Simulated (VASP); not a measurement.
Wanted: the native input for a VASP 6.6.1 run.

* Task: single point
* Functional: PBE
* Dispersion: D3(BJ)
* Potentials or basis: VASP PAW PBE potentials, release 64 (Li_sv, S, Na_pv)
* Cutoff: 520 eV
* k mesh: 1 × 1 × 1, shifted
* Occupations: fermi-dirac, width 0.112 eV
* Spin: no spin polarisation
* Dipole correction: no
* Further INCAR settings: LREAL = Auto; ALGO = Normal; EDIFF = 1e-07; NBANDS = 74; ISYM = 0

The structure of NaLi3S2 lies in POSCAR:

```
NaLi3S2
1.0
    7.4298500000      0.0771240000      0.0832730000
    0.0771240000      7.6507920000      0.0452550000
    0.0832730000      0.0452550000      7.3555290000
Li S Na
12 8 4
Direct
    0.9437011626     -0.2984140740      0.4106949890
    0.2343197723      0.9044142599      0.5340169582
    0.3816969406      0.0340115380     -0.0515787840
    0.5536420578      0.6932691764      0.3590463267
    1.1838522652      0.3974984211      0.9466763409
    0.3639854096      0.2628031802      0.5824885858
    0.3910131564      0.5976239377      0.6742251564
    0.2417764518      0.5510803657      0.3221297078
    0.5612048067      1.0510568128      0.3274021782
   -0.0285871168      0.3818637280      0.4380907603
    0.7822251385      0.2478546505      0.6835110165
   -0.0114476273      0.0125817687      0.3570520747
    0.1032826877      0.5603187475      0.6175723209
    0.2959073018      0.8857544856      0.2307615254
    0.4932910550      0.8454415641      0.7126033649
    1.0468703823      0.1092008246      0.6417936874
    0.9704678978      0.4170673283      0.1365651396
    0.4775803099      0.3580492502      0.8396808627
    0.7780357091      0.8605511544      0.2022292876
    0.5265614411      0.3336555751      0.3616853480
    0.8263657322      0.8930913755      0.8398855060
    0.1805454302      0.7634579090      0.8991702912
    0.6002274576      0.6380033116      1.0721561181
    0.7258806587      0.2313345325      0.0551936775
```

The input as run:

INCAR

```
SYSTEM = NaLi3S2
PREC     = Accurate       ! precision mode
ENCUT    = 520            ! plane-wave cutoff, eV
EDIFF    = 1E-7           ! SCF threshold, eV
ISMEAR   = -1             ! smearing method
SIGMA    = 0.112          ! smearing width, eV
LREAL    = Auto         
LASPH    = .True.         ! aspherical terms in the spheres
NELM     = 60             ! most SCF steps
ALGO     = Normal         ! electronic algorithm
ISIF     = 2              ! what is computed and relaxed
LWAVE    = .False.        ! write WAVECAR
LCHARG   = .False.        ! write CHGCAR
GGA      = PE             ! functional
IVDW     = 12             ! dispersion correction
NBANDS   = 74             ! bands
ISYM     = 0
```

KPOINTS

```
Automatic mesh
0
Gamma
  1 1 1
  0.25 0.25 0.25
```

Potentials or basis: VASP PAW PBE potentials, release 64 (Li_sv, S, Na_pv).

Launch:

```console
$ cat potpaw_PBE.64/Li_sv/POTCAR potpaw_PBE.64/S/POTCAR potpaw_PBE.64/Na_pv/POTCAR > POTCAR
$ mpirun -np 1 vasp_std > vasp.out
```

Results of the run:

| Quantity | Value |
| --- | --- |
| Largest force | 2.344 eV/Å |
| Dispersion energy per atom | -0.254 eV |

Caveat: the k points lie up to 0.85 Å⁻¹ apart, too coarse for converged energies, forces and pressures; the atoms stand as in a frame of molecular dynamics.

It took 47 s on 1 thread of Intel(R) Xeon(R) 6975P-C (Granite Rapids) (shared host), peak memory 0.44 GiB.
